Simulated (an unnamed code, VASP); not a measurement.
NaI: VASP beside the unnamed code

```
Na I
1.0
     0.00000    3.26361    3.26361
     3.26361    0.00000    3.26361
     3.26361    3.26361    0.00000
Na I
1 1
Cartesian
  0.0000 0.0000 0.0000
  3.2636 3.2636 3.2636
```

Alike in both runs: functional PBE; k mesh 6 × 6 × 6; occupations gaussian, width 0.02 eV; no spin polarisation.

The unnamed code relaxed the structure, and its values are those at the end. VASP's run is a single point on that final structure, the one shown.

|  | VASP | unnamed code |
| --- | --- | --- |
| version | VASP 6.6.1 | unnamed code |
| potentials or method | VASP PAW PBE potentials, release 64 (Na_pv, I), cutoff 500 eV | scalar-relativistic, plane waves, PAW |
| valence electrons in the cell | 14 | 26 |

|  | VASP | unnamed code | unnamed code less VASP |
| --- | --- | --- | --- |
| gap on the k mesh at the Fermi level (eV) | 3.58 | 3.58 | +0.004 |
| least direct gap on the mesh (eV) | 3.58 | 3.58 | +0.004 |
| pressure (GPa) | 0.0 | 0.0 | 0.00 |

With one functional, cell and mesh, what is left measures potentials, basis and numerics. VASP's potentials hold 14 valence electrons a cell and the unnamed code's 26, so a difference there can come from the potentials and not from the codes.

Neither program's run includes spin-orbit coupling.

Cost of the runs:

|  | VASP | unnamed code |
| --- | --- | --- |
| wall time | not given | 5.3 s |
| run on | 1 core | 1 thread |
| processor | Intel Xeon Platinum 8375C (Ice Lake) | Arm Neoverse V2 |
| launch command | `mpirun -np 1 vasp_std > vasp.out` | `dft run input.yaml --threads 1 --pin off --max-ram 2560MiB --backend cpu --events-out ev --progress --plain --runs-dir out` |

Each time is that of a single run on a host shared with other jobs, which can slow it. The unnamed code's time covers its whole relaxation, of 4 steps. The unnamed code was a development build. These times show the scale of the cost.
